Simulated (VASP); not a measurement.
The system is CsPbCl3.

```
Cs Pb Cl
1.0
     5.56764    0.00000    0.00000
     0.00000    5.56764    0.00000
     0.00000    0.00000    5.56764
Cs Pb Cl
1 1 3
Direct
  0.00000 0.00000 0.00000
  0.50000 0.50000 0.50000
  0.50000 0.50000 0.00000
  0.00000 0.50000 0.50000
  0.50000 0.00000 0.50000
```

Program: VASP 6.6.1. Alike in all runs: task single point; potentials or basis VASP PAW PBE potentials, release 64 (Cs_sv, Pb_d, Cl); no spin polarisation; cell as given; smearing fermi-dirac 0.1 eV.

**Question.** Order these runs on this cell by their band gap on the k mesh, lowest first.
A. level r2SCAN; k mesh 3 × 3 × 3; cutoff (eV) 550
B. level PBE; k mesh 3 × 3 × 3; cutoff (eV) 500
C. level r2SCAN; k mesh 5 × 5 × 5; cutoff (eV) 520

**Answer.** C (3.26 eV), B (4.27 eV), A (4.64 eV).

Caveats: spin-orbit coupling is left out, which moves the levels of the heavy elements; an odd mesh through Γ misses points on the zone boundary, where band edges can lie.

Wall-clock times with 5 atoms in the input: PBE single point, 25 s; r2SCAN single point (2 runs), 54 s to 2.9 min each. They ran on one MPI rank of Intel Xeon (Emerald Rapids) or Intel Xeon 8481C. This isn't a like-for-like benchmark. The hosts were shared with other jobs.
